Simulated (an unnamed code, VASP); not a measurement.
# ZrS in VASP and in the unnamed code

```xyz
2
Lattice="0.0023 2.5902 2.5785 2.5713 0.0047 2.5761 2.6034 2.6200 -0.0274" Properties=species:S:1:pos:R:3 pbc="T T T"
Zr    0.0208   -0.0959   -0.0625
S     2.4794    2.6347    2.5427
```

Change from the starting cell: kmesh displaced: [1, 1, 1] Gamma-centred.

Alike in both runs: task single point; functional PBEsol; k mesh 1 × 1 × 1; occupations gaussian, width 0.1 eV; no spin polarisation.

|  | VASP | unnamed code |
| --- | --- | --- |
| version | VASP 6.6.1 | unnamed code |
| potentials or method | VASP PAW PBE potentials, release 64 (Zr_sv, S), cutoff 520 eV | scalar-relativistic, plane waves, PAW |
| valence electrons in the cell | 18 | 18 |

```csv
,VASP,unnamed code,unnamed code less VASP
gap on the k mesh at the Fermi level (eV),0.12,0.12,+0.001
least direct gap on the mesh (eV),0.12,0.12,+0.001
rms of the force components (eV/Å),9.018,9.033,+0.0149
```

VASP's potentials were made for PBE, not for PBEsol. Atom by atom the forces differ by 0.015 eV/Å (rms over components). The functional is the same, so the differences come from potentials, cutoffs and numerics.

The k mesh is coarse, so the values compare programs but aren't converged.

Cost of the runs:

|  | VASP | unnamed code |
| --- | --- | --- |
| wall time | not given | 0.75 s |
| run on | 1 core | 1 thread |
| processor | Intel Xeon 6975P-C | Arm Neoverse V1 |
| launch command | `mpirun -np 1 vasp_gam > vasp.out` | `dft run input.yaml --threads 1 --pin off --max-ram 2560MiB --backend cpu --events-out ev --progress --plain --runs-dir out` |

Each run was timed once on a host shared with other jobs, which can slow it. A run may also have computed things that aren't shown. The unnamed code was a development build. These times show the scale of the cost.
